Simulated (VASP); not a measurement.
Input of a VASP 6.6.1 run:

File INCAR:

```
SYSTEM = AcS2
ALGO = Normal
EDIFF = 1E-6
ENCUT = 500
GGA = PS
GGA_COMPAT = .False.
ISIF = 2
ISMEAR = 0
LASPH = .True.
LCHARG = .True.
LELF = .True.
LMAXMIX = 6
LREAL = .False.
LVHAR = .True.
LWAVE = .False.
NBANDS = 18
NELM = 200
PREC = Accurate
SIGMA = 0.05
```

The input KPOINTS:

```
k-points
0
Gamma
  8 8 8
  0 0 0
```

Contents of POSCAR:

```
AcS2
1.0
    0.0000000000      3.4923109178      3.4923109178
    3.4923109178      0.0000000000      3.4923109178
    3.4923109178      3.4923109178      0.0000000000
Ac S
1 2
Direct
    0.0000000000      0.0000000000      0.0000000000
    0.2500000000      0.2500000000      0.2500000000
    0.7500000000      0.7500000000      0.7500000000
```

Potentials or basis: VASP PAW PBE potentials, release 64 (Ac, S).

Launch:

```sh
$ cat potpaw_PBE.64/Ac/POTCAR potpaw_PBE.64/S/POTCAR > POTCAR
$ mpirun -np 1 vasp_std > vasp.out
```

What does it give for the pressure?

-1.1 GPa.

Predict the band gap on the k mesh.

zero (an odd number of electrons rules out a gap without spin polarisation).

Caveat: the PAW data sets were made with another functional, which shifts forces and pressure a little; spin-orbit coupling is left out, which moves the levels of the heavy elements; an odd number of electrons without spin polarisation forces a metal; a magnetic or distorted state may lie lower.

Time and hardware: the PBEsol single point behind this (3 atoms in its input) took 79 s of wall time on one MPI rank of Intel Xeon 8259CL. The host was shared with other jobs.
